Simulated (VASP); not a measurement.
# LaPRuO (P4/nmm) in VASP: single point with PBE

Aim: the single point of LaPRuO with PBE.

All numbers are computed with VASP 6.6.1; they aren't measurements. Logs are shortened: lines on timing, memory, paths and dates and some standing lists are left out, and cuts for length are marked.

### Step 1. The cell of the first run

It takes space group P4/nmm (No. 129, tetragonal). Conventional cell: a = 4.064 Å, b = 4.064 Å, c = 8.510 Å, α = 90.00°, β = 90.00°, γ = 90.00°. La (site symmetry 4mm) has 4 O at 2.38 Å within 3.1 Å. Within 3.1 Å of P (site symmetry 4mm) lie 4 Ru at 2.34 Å. Within 3.1 Å of Ru (site symmetry -4m2) lie 4 P at 2.34 Å and 4 Ru at 2.87 Å. O (site symmetry -4m2) has 4 La at 2.38 Å and 4 O at 2.87 Å within 3.1 Å.

### Step 2. Single point, PBE

POSCAR

```
LaPRuO
1.0
    4.0640334472      0.0000000000      0.0000000000
    0.0000000000      4.0640334472      0.0000000000
    0.0000000000      0.0000000000      8.5102817801
La P Ru O
2 2 2 2
Direct
    0.0000000000      0.5000000000      0.8553813810
    0.5000000000      0.0000000000      0.1446186190
    0.5000000000      0.0000000000      0.6357980829
    0.0000000000      0.5000000000      0.3642019171
    0.0000000000      0.0000000000      0.5000000000
    0.5000000000      0.5000000000      0.5000000000
    0.5000000000      0.5000000000      0.0000000000
    0.0000000000      0.0000000000      0.0000000000
```

INCAR.step1

```
PREC = Accurate ; ENCUT = 520
EDIFF = 1E-6 ; ISMEAR = 0
SIGMA = 0.05 ; LREAL = F
LASPH = T ; NELM = 80
ALGO = Normal ; ISIF = 2
LWAVE = F ; LCHARG = T
LMAXMIX = 6 ; GGA = PE
NBANDS = 46
```

KPOINTS.step1

```
Automatic mesh
0
Gamma
  8 8 4
```

INCAR.step2

```
PREC = Accurate ; ENCUT = 520
EDIFF = 1E-6 ; ISMEAR = -5
SIGMA = 0.05 ; LREAL = F
LASPH = T ; NELM = 80
ALGO = Normal ; ISIF = 2
LWAVE = F ; LCHARG = F
LMAXMIX = 6 ; GGA = PE
LORBIT = 11 ; NEDOS = 2001
ICHARG = 11
```

KPOINTS.step2

```
Automatic mesh
0
Gamma
  12 12 6
```

Potentials or basis: VASP PAW PBE potentials, release 64 (La, P, Ru_pv, O).

The run is started by

```bash
$ cat potpaw_PBE.64/La/POTCAR potpaw_PBE.64/P/POTCAR potpaw_PBE.64/Ru_pv/POTCAR potpaw_PBE.64/O/POTCAR > POTCAR
$ cp INCAR.step1 INCAR
$ cp KPOINTS.step1 KPOINTS
$ mpirun -np 1 vasp_std > vasp.out
$ cp INCAR.step2 INCAR
$ cp KPOINTS.step2 KPOINTS
$ mpirun -np 1 vasp_std > vasp.out
```

OUTCAR:

```text
PREC = Accurate
   ENCUT = 520
   EDIFF = 1E-6
   ISMEAR = -5
   LREAL = F
   LASPH = T
   NELM = 80
   ISIF = 2
   GGA = PE
   LORBIT = 11
   ICHARG = 11

 ion  position               nearest neighbor table
   1  0.000  0.500  0.855-   7 2.38   8 2.38   8 2.38   7 2.38
   2  0.500  0.000  0.145-   7 2.38   8 2.38   7 2.38   8 2.38
   3  0.500  0.000  0.636-   5 2.34   6 2.34   6 2.34   5 2.34
   4  0.000  0.500  0.364-   5 2.34   6 2.34   5 2.34   6 2.34
   5  0.000  0.000  0.500-   3 2.34   4 2.34   4 2.34   3 2.34   6 2.87   6 2.87   6 2.87   6 2.87

   6  0.500  0.500  0.500-   3 2.34   4 2.34   3 2.34   4 2.34   5 2.87   5 2.87   5 2.87   5 2.87

   7  0.500  0.500  0.000-   1 2.38   2 2.38   2 2.38   1 2.38
   8  0.000  0.000  0.000-   1 2.38   2 2.38   1 2.38   2 2.38

  LATTYP: Found a simple tetragonal cell.
 ALAT       =     4.0640334472
 C/A-ratio  =     2.0940481644

  Lattice vectors:

 A1 = (   4.0640334472,   0.0000000000,   0.0000000000)
 A2 = (   0.0000000000,   4.0640334472,   0.0000000000)
 A3 = (   0.0000000000,   0.0000000000,   8.5102817801)

Analysis of symmetry for initial positions (statically):
=====================================================================
 Subroutine PRICEL returns:
 Original cell was already a primitive cell.

 Routine SETGRP: Setting up the symmetry group for a
 simple tetragonal supercell.

 Subroutine GETGRP returns: Found 16 space group operations
 (whereof  8 operations were pure point group operations)
 out of a pool of 16 trial point group operations.

The static configuration has the point symmetry D_2d.
 The point group associated with its full space group is D_4h.

Analysis of symmetry for dynamics (positions and initial velocities):
=====================================================================
 Subroutine PRICEL returns:
 Original cell was already a primitive cell.

 Routine SETGRP: Setting up the symmetry group for a
 simple tetragonal supercell.

 Subroutine GETGRP returns: Found 16 space group operations
 (whereof  8 operations were pure point group operations)
 out of a pool of 16 trial point group operations.

The dynamic configuration has the point symmetry D_2d.
 The point group associated with its full space group is D_4h.

 Subroutine INISYM returns: Found 16 space group operations
 (whereof  8 operations are pure point group operations),
 and found     1 'primitive' translations

----------------------------------------------------------------------------------------
[... 128 lines left out ...]
  volume/ion in A,a.u.               =      17.57       118.57
  Fermi-wavevector in a.u.,A,eV,Ry     =   1.309884  2.475322 23.344823  1.715796
  Thomas-Fermi vector in A             =   2.440452
   LORBIT       =     11    0 simple, 1 ext, 2 COOP (PROOUT), +10 PAW based schemes
   GGA     = PE    functional components
   LHFCALC =     F    Hartree Fock is set to
   AEXX    =    0.0000 exact exchange contribution
   IVDW    =     0    specifies the selected vdW correction
   LEPSILON=     F    determine dielectric tensor
   LRPA    =     F    only Hartree local field effects (RPA)
 non-spin polarized calculation
 Fermi weights with tetrahedron method with Bloechl corrections
  energy-cutoff  :      520.00
  volume of cell :      140.56
 maximum number of plane-waves:      3812

 number of electron      72.0000012 magnetization

 Free energy of the ion-electron system (eV)
  ---------------------------------------------------
  ext. energy  EPLUGINS =         0.00000000
  ---------------------------------------------------
  free energy    TOTEN  =       -65.52610489 eV

  energy without entropy =      -65.52610489  energy(sigma->0) =      -65.52610489

 E-fermi :   8.5729     XC(G=0): -10.9705

 val. band max:        8.5976097909   @ k =   0.0833   0.0833   0.3333
 cond. band min:       8.6012139292   @ k =   0.0833   0.0833   0.1667
 fundamental gap:      0.0036041383
 Fermi energy:         8.5729305186

 k-point     1 :       0.0000    0.0000    0.0000
  band No.  band energies     occupation
      1     -34.0298      2.00000
      2     -34.0298      2.00000
      3     -33.7560      2.00000
      4     -33.7560      2.00000
      5     -33.6464      2.00000
      6     -33.5767      2.00000
[... 1093 lines left out ...]
     42      11.4710      0.00000
     43      11.5495      0.00000

 [... further k-points ...]

------------------------ aborting loop because EDIFF is reached ----------------------------------------

  FORCE on cell =-STRESS in cart. coord.  units (eV):
  Direction    XX          YY          ZZ          XY          YZ          ZX
  --------------------------------------------------------------------------------------
  -------------------------------------------------------------------------------------
  Total       -0.0222118     -0.0222118     -0.1195073      0.0000000      0.0000000     -0.0000000
  in kB       -0.2531835     -0.2531835     -1.3622181      0.0000000      0.0000000     -0.0000000
  external PRESSURE =      -0.6228617 kB  Pullay stress =       0.0000000 kB

 VOLUME and BASIS-vectors are now :
 -----------------------------------------------------------------------------
  energy-cutoff  :      520.00
  volume of cell :      140.56
      direct lattice vectors                 reciprocal lattice vectors
     4.064033447  0.000000000  0.000000000     0.246060967  0.000000000  0.000000000
     0.000000000  4.064033447  0.000000000     0.000000000  0.246060967  0.000000000
     0.000000000  0.000000000  8.510281780     0.000000000  0.000000000  0.117504922

 POSITION                                       TOTAL-FORCE (eV/Angst)
 -----------------------------------------------------------------------------------
      0.00000      2.03202      7.27954        -0.000000      0.000000      0.007527
      2.03202      0.00000      1.23075        -0.000000      0.000000     -0.007527
      2.03202      0.00000      5.41082        -0.000000      0.000000      0.008905
      0.00000      2.03202      3.09946        -0.000000      0.000000     -0.008905
      0.00000      0.00000      4.25514        -0.000000      0.000000      0.000000
      2.03202      2.03202      4.25514        -0.000000      0.000000      0.000000
      2.03202      2.03202      0.00000         0.000000      0.000000      0.000000
      0.00000      0.00000      0.00000        -0.000000     -0.000000      0.000000
 -----------------------------------------------------------------------------------
    total drift:                                0.000000      0.000000     -0.000000

  FREE ENERGIE OF THE ION-ELECTRON SYSTEM (eV)
  ---------------------------------------------------
  free  energy   TOTEN  =       -65.5261048894 eV

  energy  without entropy=      -65.5261048894  energy(sigma->0) =      -65.52610489

 total charge

# of ion       s       p       d       f       tot
--------------------------------------------------
    1        2.017   5.679   0.653   0.234   8.583
    2        2.017   5.679   0.653   0.234   8.583
    3        1.029   1.449   0.000   0.000   2.477
    4        1.029   1.449   0.000   0.000   2.477
    5        0.343   6.264   6.204   0.000  12.811
    6        0.343   6.264   6.204   0.000  12.811
    7        1.570   3.462   0.000   0.000   5.032
    8        1.570   3.462   0.000   0.000   5.032
--------------------------------------------------
tot          9.918  33.708  13.713   0.467  57.806
```

OUTCAR.step1:

```text
PREC = Accurate
   ENCUT = 520
   EDIFF = 1E-6
   ISMEAR = 0
   LREAL = F
[... 1425 lines left out ...]
      0.00000      0.00000      4.25514         0.000000      0.000000      0.000000
      2.03202      2.03202      4.25514         0.000000     -0.000000      0.000000
      2.03202      2.03202      0.00000         0.000000      0.000000      0.000000
      0.00000      0.00000      0.00000         0.000000     -0.000000      0.000000
 -----------------------------------------------------------------------------------
    total drift:                                0.000000      0.000000      0.000000

  FREE ENERGIE OF THE ION-ELECTRON SYSTEM (eV)
  ---------------------------------------------------
  free  energy   TOTEN  =       -65.5225417450 eV

  energy  without entropy=      -65.5189744373  energy(sigma->0) =      -65.52075809
```

OSZICAR.step1:

```text
N       E                     dE             d eps       ncg     rms          rms(c)
DAV:   1     0.925466157555E+03    0.92547E+03   -0.31017E+04  4538   0.229E+03
DAV:   2     0.136575320068E+03   -0.78889E+03   -0.74727E+03  4532   0.482E+02
DAV:   3    -0.408006234053E+02   -0.17738E+03   -0.17081E+03  6170   0.219E+02
DAV:   4    -0.689842829600E+02   -0.28184E+02   -0.26829E+02  7404   0.729E+01
DAV:   5    -0.722138638050E+02   -0.32296E+01   -0.29970E+01  7648   0.231E+01    0.262E+01
DAV:   6    -0.664362172916E+02    0.57776E+01   -0.77716E+01  6584   0.388E+01    0.110E+01
DAV:   7    -0.655712131491E+02    0.86500E+00   -0.17807E+01  7112   0.262E+01    0.886E+00
DAV:   8    -0.655498461306E+02    0.21367E-01   -0.25005E+00  6808   0.956E+00    0.324E+00
DAV:   9    -0.655162750557E+02    0.33571E-01   -0.34574E-01  7416   0.333E+00    0.667E-01
DAV:  10    -0.655214998116E+02   -0.52248E-02   -0.51528E-02  7240   0.113E+00    0.314E-01
DAV:  11    -0.655222174279E+02   -0.71762E-03   -0.89389E-03  7376   0.526E-01    0.110E-01
DAV:  12    -0.655225299675E+02   -0.31254E-03   -0.17446E-03  6600   0.222E-01    0.596E-02
DAV:  13    -0.655225353295E+02   -0.53621E-05   -0.35222E-04  7496   0.115E-01    0.180E-02
DAV:  14    -0.655225421178E+02   -0.67882E-05   -0.53904E-05  6264   0.375E-02    0.103E-02
DAV:  15    -0.655225416926E+02    0.42522E-06   -0.11168E-05  6168   0.214E-02    0.253E-03
DAV:  16    -0.655225417450E+02   -0.52409E-07   -0.15615E-06  3664   0.977E-03
   1 F= -.65522542E+02 E0= -.65520758E+02  d E =-.356731E-02
```

Wall time 7.6 min (1 thread of Intel Xeon 6975P-C (Granite Rapids), shared host); peak memory 0.72 GiB.

What came out:

```
Valence electrons inside the program's atomic spheres : La 8.58; P 2.48; Ru 12.81; O 5.03
```

Levels at points of the mesh, in eV from the Fermi level:
| k point | band 33 | band 34 | band 35 | band 36 | band 37 | band 38 | band 39 | band 40 |
| --- | --- | --- | --- | --- | --- | --- | --- | --- |
| (0.00, 0.00, 0.00) | -0.22 | -0.07 | 0.34 | 0.34 | 1.45 | 1.51 | 2.38 | 2.60 |
| (0.50, 0.00, 0.00) | -1.96 | -1.96 | -0.79 | -0.79 | 1.68 | 1.68 | 1.91 | 1.91 |
| (0.50, 0.50, 0.00) | -1.81 | -1.81 | -0.70 | -0.70 | -0.65 | -0.65 | 1.67 | 1.67 |
| (0.00, 0.00, 0.50) | -0.22 | 0.08 | 0.33 | 0.33 | 1.18 | 1.45 | 1.88 | 2.81 |
| (0.50, 0.00, 0.50) | -1.92 | -1.92 | -0.88 | -0.88 | 1.86 | 1.86 | 2.04 | 2.04 |
| (0.50, 0.50, 0.50) | -1.91 | -1.91 | -0.72 | -0.72 | -0.65 | -0.65 | 1.67 | 1.67 |

Caveat: spin-orbit coupling is left out, which moves the levels of the heavy elements.
